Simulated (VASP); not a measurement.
# HoMoN2 (P4/mmm) in VASP: single point with PBE

Aim: the single point of HoMoN2 with PBE.

Everything below comes from runs of VASP 6.6.1. Logs are shortened: lines on timing, memory, paths and dates and some standing lists are left out, and cuts for length are marked.

## Step 1: The cell of the first run

Symmetry: P4/mmm, No. 123, tetragonal system. Conventional cell: a = 3.978 Å, b = 3.978 Å, c = 3.242 Å, α = 90.00°, β = 90.00°, γ = 90.00°. Within 3.4 Å of Ho (site symmetry 4/mmm) lie 8 N at 2.57 Å and 2 Ho at 3.24 Å and 8 Mo at 3.25 Å. Mo (site symmetry 4/mmm) has 4 N at 1.99 Å within 2.6 Å. Within 2.6 Å of N (site symmetry mmm) lie 2 Mo at 1.99 Å and 4 Ho at 2.57 Å.

## Step 2: Single point, PBE, collinear spin, ferromagnetic start

INCAR reads:

```
  ALGO = Normal
  EDIFF = 1E-7
  ENCUT = 520
  GGA = PE
  ISIF = 2
  ISMEAR = 0
  ISPIN = 2
  LASPH = T
  LCHARG = T
  LELF = T
  LMAXMIX = 6
  LORBIT = 11
  LREAL = F
  LVHAR = T
  LWAVE = F
  MAGMOM = 0 1 0 0
  NBANDS = 34
  NELM = 150
  PREC = Accurate
  SIGMA = 0.15
```

KPOINTS reads:

```
k-points
0
Gamma
  3 3 4
```

POSCAR reads:

```
HoMoN2
1.0
    3.9776252561      0.0000000000      0.0000000000
    0.0000000000      3.9776252561      0.0000000000
    0.0000000000      0.0000000000      3.2423325966
Ho Mo N
1 1 2
Direct
    0.5000000000      0.5000000000      0.0000000000
    0.0000000000      0.0000000000      0.5000000000
    0.5000000000      0.0000000000      0.5000000000
    0.0000000000      0.5000000000      0.5000000000
```

Potentials or basis: VASP PAW PBE potentials, release 64 (Ho, Mo_sv, N).

Command:

```console
$ cat potpaw_PBE.64/Ho/POTCAR potpaw_PBE.64/Mo_sv/POTCAR potpaw_PBE.64/N/POTCAR > POTCAR
$ mpirun -np 1 vasp_std > vasp.out
```

OUTCAR:

```text
EDIFF = 1E-7
   ENCUT = 520
   GGA = PE
   ISIF = 2
   ISMEAR = 0
   ISPIN = 2
   LASPH = T
   LORBIT = 11
   LREAL = F
   NELM = 150
   PREC = Accurate

 ion  position               nearest neighbor table
   1  0.500  0.500  0.000-   3 2.57   4 2.57   3 2.57   4 2.57   3 2.57   3 2.57   4 2.57   4 2.57
                             2 3.25   2 3.25   2 3.25   2 3.25   2 3.25   2 3.25   2 3.25   2 3.25
   2  0.000  0.000  0.500-   3 1.99   4 1.99   4 1.99   3 1.99   1 3.25   1 3.25   1 3.25   1 3.25
                             1 3.25   1 3.25   1 3.25   1 3.25
   3  0.500  0.000  0.500-   2 1.99   2 1.99   1 2.57   1 2.57   1 2.57   1 2.57
   4  0.000  0.500  0.500-   2 1.99   2 1.99   1 2.57   1 2.57   1 2.57   1 2.57

  LATTYP: Found a simple tetragonal cell.
 ALAT       =     3.9776252561
 C/A-ratio  =     0.8151428020

  Lattice vectors:

 A1 = (   3.9776252561,   0.0000000000,   0.0000000000)
 A2 = (   0.0000000000,   3.9776252561,   0.0000000000)
 A3 = (   0.0000000000,   0.0000000000,   3.2423325966)

Analysis of symmetry for initial positions (statically):
=====================================================================
 Subroutine PRICEL returns:
 Original cell was already a primitive cell.

 Routine SETGRP: Setting up the symmetry group for a
 simple tetragonal supercell.

 Subroutine GETGRP returns: Found 16 space group operations
 (whereof 16 operations were pure point group operations)
 out of a pool of 16 trial point group operations.

The static configuration has the point symmetry D_4h.

Analysis of symmetry for dynamics (positions and initial velocities):
=====================================================================
 Subroutine PRICEL returns:
 Original cell was already a primitive cell.

 Routine SETGRP: Setting up the symmetry group for a
 simple tetragonal supercell.

 Subroutine GETGRP returns: Found 16 space group operations
 (whereof 16 operations were pure point group operations)
 out of a pool of 16 trial point group operations.

The dynamic configuration has the point symmetry D_4h.

Analysis of structural, dynamic, and magnetic symmetry:
=====================================================================
 Subroutine PRICEL returns:
 Original cell was already a primitive cell.

 Routine SETGRP: Setting up the symmetry group for a
 simple tetragonal supercell.

 Subroutine GETGRP returns: Found 16 space group operations
 (whereof 16 operations were pure point group operations)
 out of a pool of 16 trial point group operations.

The overall configuration has the point symmetry D_4h.

 Subroutine INISYM returns: Found 16 space group operations
 (whereof 16 operations are pure point group operations),
 and found     1 'primitive' translations

----------------------------------------------------------------------------------------

                                     Primitive cell

  volume of cell :      51.2986

  direct lattice vectors                    reciprocal lattice vectors
     3.977625256  0.000000000  0.000000000     0.251406288  0.000000000  0.000000000
     0.000000000  3.977625256  0.000000000     0.000000000  0.251406288  0.000000000
     0.000000000  0.000000000  3.242332597     0.000000000  0.000000000  0.308419932

  length of vectors
     3.977625256  3.977625256  3.242332597     0.251406288  0.251406288  0.308419932

  position of ions in fractional coordinates (direct lattice)
     0.500000000  0.500000000  0.000000000
     0.000000000  0.000000000  0.500000000
     0.500000000  0.000000000  0.500000000
     0.000000000  0.500000000  0.500000000

  ion indices of the primitive-cell ions
   primitive index   ion index
                 1           1
                 2           2
                 3           3
                 4           4

----------------------------------------------------------------------------------------

 KPOINTS: k-points

Automatic generation of k-mesh.
 Grid dimensions read from file:
 generate k-points for:    3    3    4

 Generating k-lattice:

  Cartesian coordinates                     Fractional coordinates (reciprocal lattice)
     0.083802096  0.000000000  0.000000000     0.333333333  0.000000000  0.000000000
     0.000000000  0.083802096  0.000000000     0.000000000  0.333333333  0.000000000
     0.000000000  0.000000000  0.077104983     0.000000000  0.000000000  0.250000000

  Length of vectors
     0.083802096  0.083802096  0.077104983

  Shift w.r.t. Gamma in fractional coordinates (k-lattice)
     0.000000000  0.000000000  0.000000000

 Subroutine IBZKPT returns following result:
 ===========================================

 Found      9 irreducible k-points:

 Following reciprocal coordinates:
            Coordinates               Weight
  0.000000  0.000000  0.000000      1.000000
  0.333333  0.000000  0.000000      4.000000
  0.333333  0.333333  0.000000      4.000000
  0.000000  0.000000  0.250000      2.000000
  0.333333  0.000000  0.250000      8.000000
  0.333333  0.333333  0.250000      8.000000
  0.000000  0.000000  0.500000      1.000000
  0.333333  0.000000  0.500000      4.000000
  0.333333  0.333333  0.500000      4.000000
   k-points           NKPTS =      9   k-points in BZ     NKDIM =      9   number of bands    NBANDS=     34
   number of dos      NEDOS =    301   number of ions     NIONS =      4
   total plane-waves  NPLWV =  21600
   dimension x,y,z NGX =    30 NGY =   30 NGZ =   24
   dimension x,y,z NGXF=    60 NGYF=   60 NGZF=   48
   ions per type =               1   1   2
   NGX,Y,Z   is equivalent  to a cutoff of  12.54, 12.54, 12.31 a.u.
   NGXF,Y,Z  is equivalent  to a cutoff of  25.08, 25.08, 24.61 a.u.
 SYSTEM =  unknown system
   PREC   = accura    normal or accurate (medium, high low for compatibility)
   ISTART =      0    job   : 0-new  1-cont  2-samecut
   ICHARG =      2    charge: 1-file 2-atom 10-const
   ISPIN  =      2    spin polarized calculation?
   LNONCOLLINEAR =      F non collinear calculations
   LSORBIT =      F    spin-orbit coupling
   LASPH  =      T    aspherical Exc in radial PAW
   ENCUT  =  520.0 eV  38.22 Ry    6.18 a.u.   7.40  7.40  6.03*2*pi/ulx,y,z
   NELM   =    150;   NELMIN=  2; NELMDL= -5     # of ELM steps
   EDIFF  = 0.1E-06   stopping-criterion for ELM
   LREAL  =      F    real-space projection
   EDIFFG = 0.1E-05   stopping-criterion for IOM
   NSW    =      0    number of steps for IOM
   IBRION =     -1    ionic relax: 0-MD 1-quasi-New 2-CG
   NFREE  =      0    steps in history (QN), initial steepest desc. (CG)
   ISIF   =      2    stress and relaxation
   ISYM   =      2    0-nonsym 1-usesym 2-fastsym
   POTIM  = 0.5000    time-step for ionic-motion
   TEBEG  =    0.0;   TEEND  =   0.0 temperature during run
   PSTRESS=    0.0 pullay stress
   NELECT =      45.0000    total number of electrons
   NUPDOWN=      -1.0000    fix difference up-down
   EMIN   =  10.00;   EMAX   =-10.00  energy-range for DOS
   EFERMI =   0.00;   METHOD = LEGACY
   ISMEAR =     0;   SIGMA  =   0.15  broadening in eV -4-tet -1-fermi 0-gaus
   EFERMI_NEDOS =   21; number of points for ismear=-14 and -15
   IALGO  =     38    algorithm
   IMIX   =      4    mixing-type and parameters
     AMIX     =   0.40;   BMIX     =  1.00
     AMIX_MAG =   1.60;   BMIX_MAG =  1.00
  volume/ion in A,a.u.               =      12.82        86.54
  Fermi-wavevector in a.u.,A,eV,Ry     =   1.567150  2.961484 33.415353  2.455959
  Thomas-Fermi vector in A             =   2.669372
   LORBIT       =     11    0 simple, 1 ext, 2 COOP (PROOUT), +10 PAW based schemes
   GGA     = PE    functional components
   LHFCALC =     F    Hartree Fock is set to
   AEXX    =    0.0000 exact exchange contribution
   IVDW    =     0    specifies the selected vdW correction
   LEPSILON=     F    determine dielectric tensor
   LRPA    =     F    only Hartree local field effects (RPA)
 spin polarized calculation
 Gauss-broadening in eV      SIGMA  =   0.15
  energy-cutoff  :      520.00
  volume of cell :       51.30
 maximum number of plane-waves:      1405
 NGX is ok and might be reduce to    30
   NGX = 15   NGY = 15   NGZ = 13

 number of electron      45.0000016 magnetization      -0.0339657

 number of electron      45.0000005 magnetization       0.2168865

 Free energy of the ion-electron system (eV)
  ---------------------------------------------------
  ext. energy  EPLUGINS =         0.00000000
  ---------------------------------------------------
  free energy    TOTEN  =       -36.08614254 eV

  energy without entropy =      -35.94974968  energy(sigma->0) =      -36.01794611

 E-fermi :   6.8017     XC(G=0): -12.4382

 val. band max:        6.7883409762   @ k =   0.3333   0.3333   0.2500
 cond. band min:       6.8069193591   @ k =   0.3333   0.3333   0.0000
 fundamental gap:      0.0185783829
 Fermi energy:         6.8016799271

 spin component 1

 k-point     1 :       0.0000    0.0000    0.0000
  band No.  band energies     occupation
      1     -54.4261      1.00000
      2     -39.7163      1.00000
      3     -28.6877      1.00000
      4     -28.6877      1.00000
      5     -28.2463      1.00000
      6     -14.9406      1.00000
[... 26 lines left out ...]
     33      13.4509      0.00000
     34      13.4509      0.00000

 k-point     2 :       0.3333    0.0000    0.0000
  band No.  band energies     occupation
      1     -54.4252      1.00000
      2     -39.7137      1.00000
      3     -28.7220      1.00000
      4     -28.6842      1.00000
      5     -28.2438      1.00000
      6     -15.1831      1.00000
[... 26 lines left out ...]
     33      14.7834      0.00000
     34      14.9475      0.00000
[... 220 lines left out ...]
     33      14.9354      0.00000
     34      15.7948      0.00000

 k-point     9 :       0.3333    0.3333    0.5000
  band No.  band energies     occupation
      1     -54.4116      1.00000
      2     -39.6543      1.00000
      3     -28.7038      1.00000
      4     -28.7029      1.00000
      5     -28.4164      1.00000
      6     -15.4334      1.00000
[... 26 lines left out ...]
     33      15.5550      0.00000
     34      15.8923      0.00000
 Fermi energy:         6.8016799271

 spin component 2

 k-point     1 :       0.0000    0.0000    0.0000
  band No.  band energies     occupation
      1     -54.3792      1.00000
      2     -39.7109      1.00000
      3     -28.6522      1.00000
      4     -28.6522      1.00000
      5     -28.1621      1.00000
      6     -14.8826      1.00000
[... 26 lines left out ...]
     33      13.4645      0.00000
     34      13.5341      0.00000

 k-point     2 :       0.3333    0.0000    0.0000
  band No.  band energies     occupation
      1     -54.3782      1.00000
      2     -39.7083      1.00000
      3     -28.6864      1.00000
      4     -28.6486      1.00000
      5     -28.1596      1.00000
      6     -15.0168      1.00000
[... 26 lines left out ...]
     33      14.8242      0.00000
     34      14.9614      0.00000
[... 220 lines left out ...]
     33      14.8093      0.00000
     34      15.8125      0.00000

 k-point     9 :       0.3333    0.3333    0.5000
  band No.  band energies     occupation
      1     -54.3647      1.00000
      2     -39.6478      1.00000
      3     -28.6683      1.00000
      4     -28.6674      1.00000
      5     -28.3309      1.00000
      6     -15.7624      1.00000
[... 26 lines left out ...]
     33      15.6906      0.00000
     34      15.9377      0.00000

------------------------ aborting loop because EDIFF is reached ----------------------------------------

  FORCE on cell =-STRESS in cart. coord.  units (eV):
  Direction    XX          YY          ZZ          XY          YZ          ZX
  --------------------------------------------------------------------------------------
  -------------------------------------------------------------------------------------
  Total        1.0357281      1.0357281      0.0853696      0.0000000      0.0000000      0.0000000
  in kB       32.3482680     32.3482680      2.6662970      0.0000000      0.0000000      0.0000000
  external PRESSURE =      22.4542776 kB  Pullay stress =       0.0000000 kB

 VOLUME and BASIS-vectors are now :
 -----------------------------------------------------------------------------
  energy-cutoff  :      520.00
  volume of cell :       51.30
      direct lattice vectors                 reciprocal lattice vectors
     3.977625256  0.000000000  0.000000000     0.251406288  0.000000000  0.000000000
     0.000000000  3.977625256  0.000000000     0.000000000  0.251406288  0.000000000
     0.000000000  0.000000000  3.242332597     0.000000000  0.000000000  0.308419932

 POSITION                                       TOTAL-FORCE (eV/Angst)
 -----------------------------------------------------------------------------------
      1.98881      1.98881      0.00000         0.000000      0.000000      0.000000
      0.00000      0.00000      1.62117         0.000000      0.000000      0.000000
      1.98881      0.00000      1.62117         0.000000      0.000000      0.000000
      0.00000      1.98881      1.62117         0.000000      0.000000      0.000000
 -----------------------------------------------------------------------------------
    total drift:                                0.000000      0.000000     -0.000000

  FREE ENERGIE OF THE ION-ELECTRON SYSTEM (eV)
  ---------------------------------------------------
  free  energy   TOTEN  =       -36.0861425368 eV

  energy  without entropy=      -35.9497496813  energy(sigma->0) =      -36.01794611

 total charge

# of ion       s       p       d       f       tot
--------------------------------------------------
    1        2.046   5.766   0.447  10.293  18.552
    2        2.356   6.306   3.834   0.000  12.495
    3        1.262   2.461   0.000   0.000   3.723
    4        1.262   2.461   0.000   0.000   3.723
--------------------------------------------------
tot          6.926  16.993   4.281  10.293  38.493

 magnetization (x)

# of ion       s       p       d       f       tot
--------------------------------------------------
    1       -0.000   0.000   0.007   0.038   0.045
    2        0.004   0.002   0.069   0.000   0.075
    3        0.002   0.026   0.000   0.000   0.028
    4        0.002   0.026   0.000   0.000   0.028
--------------------------------------------------
tot          0.009   0.054   0.076   0.038   0.176
```

Wall time 86 s (1 thread of Intel Xeon Platinum 8559C (Emerald Rapids), shared host); peak memory 0.2 GiB.

What came out:

| Item | Value |
| --- | --- |
| Free energy | -36.0861 eV |
| Pressure | 2.2 GPa |
| Net moment | 0.22 μB per cell |
| Site moments | Ho +0.04; Mo +0.07; N +0.03 μB |
| Valence electrons inside the program's atomic spheres | Ho 18.55; Mo 12.49; N 3.72 |

Stress tensor (GPa, compression positive):
```
3.23 0.00 0.00
0.00 3.23 0.00
0.00 0.00 0.27
```

Caveat: the k points lie up to 0.53 Å⁻¹ apart; the magnetic or orbital state may not be the lowest; spin-orbit coupling is left out, which moves the levels of the heavy elements; without U or exact exchange the f levels are misplaced, which can close gaps and shift moments and volumes.
